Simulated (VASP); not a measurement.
A run of VASP 6.6.1 is set up as follows.

The input INCAR:

```
SYSTEM = SnO2
PREC = Accurate
ENCUT = 520
EDIFF = 1E-6
ISMEAR = 0
SIGMA = 0.05
LREAL = .False.
LASPH = .True.
NELM = 60
ALGO = Normal
ISIF = 2
LWAVE = .False.
LCHARG = .False.
GGA = PE
NBANDS = 35
```

File KPOINTS:

```
Automatic mesh
0
Gamma
  6 6 8
  0 0 0
```

POSCAR

```
SnO2
1.0
    4.8265176357      0.0000000000      0.0000000000
    0.0000000000      4.8283676035      0.0000000000
    0.0000000000      0.0000000000      3.2381666599
Sn O
2 4
Direct
    0.4710571835      0.4710819201      0.4252138107
   -0.0289428165     -0.0289180799     -0.0747861893
    0.3064962475      0.3066616298      0.0000000000
    0.8064962475      0.1933383702      0.5000000000
    0.1935037525      0.8066616298      0.5000000000
    0.6935037525      0.6933383702      0.0000000000
```

Potentials or basis: VASP PAW PBE potentials, release 64 (Sn_d, O).

Run with:

```bash
$ cat potpaw_PBE.64/Sn_d/POTCAR potpaw_PBE.64/O/POTCAR > POTCAR
$ mpirun -np 1 vasp_std > vasp.out
```

Q: Estimate the band gap on the k mesh.

A: 0.76 eV.

Q: Estimate the pressure.

A: 12.7 GPa.

Q: Estimate the largest force.

A: 7.800 eV/Å.

Stress tensor (GPa, compression positive):
```
10.29  5.31  5.35
 5.31 10.27  5.34
 5.35  5.34 17.43
```

Caveat: the cell differs from its parent crystal (all Sn atoms moved +0.312 Å, as atom 1 towards its neighbour atom 3 (O) at 2.089 Å); the stress differs along the axes, from 10 to 17 GPa; semilocal functionals underestimate gaps, and a narrow one can read as zero; spin-orbit coupling is left out, which moves the levels of the heavy elements; forces of over 1 eV/Å act on the atoms, so gaps and moduli don't describe the material at rest.

The PBE single point behind this (6 atoms in its input) needed 1.7 min (wall time) on one MPI rank of Intel Xeon 6975P-C (Granite Rapids). The host was shared with other jobs, which can slow a run.
